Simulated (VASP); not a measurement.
A run of VASP 6.6.1:

Contents of INCAR:

```
ALGO = Normal
EDIFF = 1E-7
EDIFFG = -0.002
ENCUT = 450
GGA = PS
GGA_COMPAT = F
IBRION = 2
ISIF = 2
ISMEAR = 0
LASPH = T
LCHARG = F
LREAL = F
LWAVE = F
NELM = 120
NELMIN = 4
NSW = 60
PREC = Accurate
SIGMA = 0.02
```

File KPOINTS:

```
k-points
0
Gamma
  8 8 8
```

The input POSCAR:

```
AlAs
1.0
   -0.0148955200      2.8237222191      2.8507502496
    2.8237222191     -0.0148955200      2.8507502496
    2.8088266992      2.8088266992      0.0000000000
Al As
1 1
Direct
   -0.0008856226     -0.0008856226      0.0008856226
    0.2508856226      0.2508856226      0.2491143774
```

Potentials or basis: VASP PAW PBE potentials, release 64 (Al, As).

Launch:

```console
$ cat potpaw_PBE.64/Al/POTCAR potpaw_PBE.64/As/POTCAR > POTCAR
$ mpirun -np 1 vasp_std > vasp.out
```

Hardware: 1 thread of Oxide Virtual Turin-like Processor (shared host).

Q: How long does it take, and how much memory?

A: It took 50 s on 1 thread of Oxide Virtual Turin-like Processor, with other jobs on the host, peak memory 0.14 GiB. Counts: scf iterations 17, k points 95, ion steps 2.
